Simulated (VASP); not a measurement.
Input of a VASP 6.6.1 run:

INCAR

```
SYSTEM = As
  PREC = Accurate
  ENCUT = 520
  EDIFF = 1E-6
  ISMEAR = -1
  SIGMA = 0.05
  LREAL = .FALSE.
  LASPH = .TRUE.
  NELM = 80
  ALGO = Normal
  ISIF = 2
  LWAVE = .FALSE.
  LCHARG = .FALSE.
  GGA = RE
  IVDW = 12
  NBANDS = 12
```

The input KPOINTS:

```
Automatic mesh
0
G
  9 9 9
  0 0 0
```

File POSCAR:

```
As
1.0
    1.8802695461      1.0855741285      3.2879958871
   -1.8802695461      1.0855741285      3.2879958871
    0.0000000000     -2.1711482571      3.2879958871
As
2
Direct
    0.2319239186      0.2319239186      0.2319239186
    0.7680760814      0.7680760814      0.7680760814
```

Potentials or basis: VASP PAW PBE potentials, release 64 (As).

The run is started by

```bash
$ cat potpaw_PBE.64/As/POTCAR > POTCAR
$ mpirun -np 1 vasp_std > vasp.out
```

Q: Estimate the largest force.

A: 0.044 eV/Å.

Q: What does it give for the pressure?

A: 0.3 GPa.

Q: Estimate the dispersion energy per atom.

A: -0.877 eV.

Forces on the atoms (eV/Å):
```
As   0.000  0.000  0.044
As   0.000  0.000 -0.044
```

Caveat: the PAW data sets were made with another functional, which shifts forces and pressure a little; pairwise dispersion overbinds metals, which lowers pressure and volume.

Run time: the revPBE+D3(BJ) single point behind this (2 atoms in its input) needed 16 s of wall time on one MPI rank of AMD EPYC 9R45 (Zen 5). The host was shared with other jobs.
